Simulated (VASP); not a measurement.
Input of a VASP 6.6.1 run:

Contents of INCAR:

```
SYSTEM = Si16HC15
ALGO = Normal
EDIFF = 1E-6
ENCUT = 520
GGA_COMPAT = .False.
ISIF = 2
ISMEAR = -1
LASPH = .True.
LCHARG = .True.
LELF = .True.
LREAL = Auto
LVHAR = .True.
LWAVE = .False.
NBANDS = 84
NELECT = 126.0
NELM = 120
PREC = Accurate
SIGMA = 0.01
```

KPOINTS

```
Automatic mesh
0
Gamma
  1 1 1
  0.25 0.25 0.25
```

POSCAR

```
Si16HC15
1.0
   -4.3797049987      4.3797049987     -4.3797049987
    4.3797049987      4.3797049987      4.3797049987
    4.3797049987     -4.3797049987     -4.3797049987
Si C H
16 15 1
Direct
   -0.0049364227     -0.0019976231      0.7496413099
    0.0055106170      0.2550395589      0.5030318637
   -0.0025653325      0.5054772171      0.2557160540
    0.0030174544      0.7586795818      0.0081890436
    0.2500400164      0.0049042936      0.4993037682
    0.2638829837      0.2659519522      0.2412163894
    0.2507229517      0.5094884864      0.0069009537
    0.2491374834      0.7576032957      0.7567338695
    0.5222664551      0.0166775549      0.2695318889
    0.4765813343      0.2477387307     -0.0046355593
    0.5010862349      0.5060081784      0.7547149662
    0.4991932964      0.7541181877      0.5047969558
    0.7513076160      0.0080560542      0.0084165962
    0.7493227885      0.2565074890      0.7589170867
    0.7373097301      0.4794805380      0.5028194770
    0.7503814843      0.7496486787      0.2547879911
   -0.0007343463      0.0047006819      0.0026627668
    0.0001102855      0.2541180869      0.7540758757
    0.0013313095      0.5039242280      0.5056792356
    0.0002414605      0.7541367666      0.2539928749
    0.2391625376     -0.0019256984      0.7389337242
    0.2573912556      0.2573742109      0.4991425692
    0.2466927634      0.5121074461      0.2557311006
    0.2526149831      0.7610212052      0.0104677952
    0.5022653714      0.0043056768      0.5101430400
    0.4980723872      0.5085740400      0.0018422360
    0.5002435384      0.7570579316      0.7567028832
    0.7611413760      0.0002661023      0.2590053354
    0.7472718098      0.2581613736      0.0087673589
    0.7538968751      0.5096009568      0.7656295661
    0.7431205517      0.7425075205      0.5000997610
    0.4998295674      0.1171770463      0.1178014127
```

Potentials or basis: VASP PAW LDA potentials, release 64 (Si, C, H).

Command:

```bash
$ cat potpaw_LDA.64/Si/POTCAR potpaw_LDA.64/C/POTCAR potpaw_LDA.64/H/POTCAR > POTCAR
$ mpirun -np 1 vasp_std > vasp.out
```

(1) Predict the largest force.

## Answers

(1) 0.209 eV/Å.

Caveat: the k points lie up to 1.01 Å⁻¹ apart, too coarse for converged energies, forces and pressures; the cell carries a net charge on a neutralising background, which shifts energy and pressure.

The LDA single point behind this (32 atoms in its input) took 53 s (wall time) on one MPI rank of Intel Xeon 8481C. The host was shared with other jobs, which can slow a run.
